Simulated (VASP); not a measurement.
## CdS: single point with PBE

The system is CdS.

```xyz
2
Lattice="0.0000 2.6357 2.6357 2.6357 0.0000 2.6357 2.6357 2.6357 0.0000" Properties=species:S:1:pos:R:3 pbc="T T T"
Cd    0.0000    0.0000    0.0000
S     2.6357    2.6357    2.6357
```

* Program: VASP 6.6.1
* Task: single point
* Functional: PBE
* Potentials or basis: VASP PAW PBE potentials, release 64 (Cd, S)
* Cutoff: 500 eV
* k mesh: 12 × 12 × 12
* Occupations: gaussian, width 0.03 eV
* Spin: no spin polarisation
* Dipole correction: no
* Further INCAR settings: ALGO = Normal; EDIFF = 1e-06; NBANDS = 16

```yaml
Pressure: 12.7 GPa
Band_gap_on_the_k_mesh: 0.22 eV (least direct gap 2.46 eV)
```

Levels at points of the mesh, in eV from the valence-band top:
```tsv
k point	band 5	band 6	band 7	band 8	band 9	band 10	band 11	band 12	band 13	band 14
(0.00, 0.00, 0.00)	-7.92	-7.92	-1.01	-1.01	-1.01	1.45	9.23	9.23	9.23	11.24
(0.50, 0.00, 0.00)	-7.63	-7.63	-5.39	0.00	0.00	3.39	5.80	5.80	7.80	12.75
(0.50, 0.50, 0.00)	-7.54	-6.62	-5.06	-2.64	-2.64	0.22	5.85	10.61	12.14	12.14
```

Wall time 41 s on 1 thread of Intel(R) Xeon(R) Platinum 8259CL CPU @ 2.50GHz (Skylake/Cascade Lake) (shared host), peak memory 0.18 GiB.

Caveat: the cell stands under pressure; semilocal functionals underestimate gaps, and a narrow one can read as zero. A k mesh can miss the band edges.
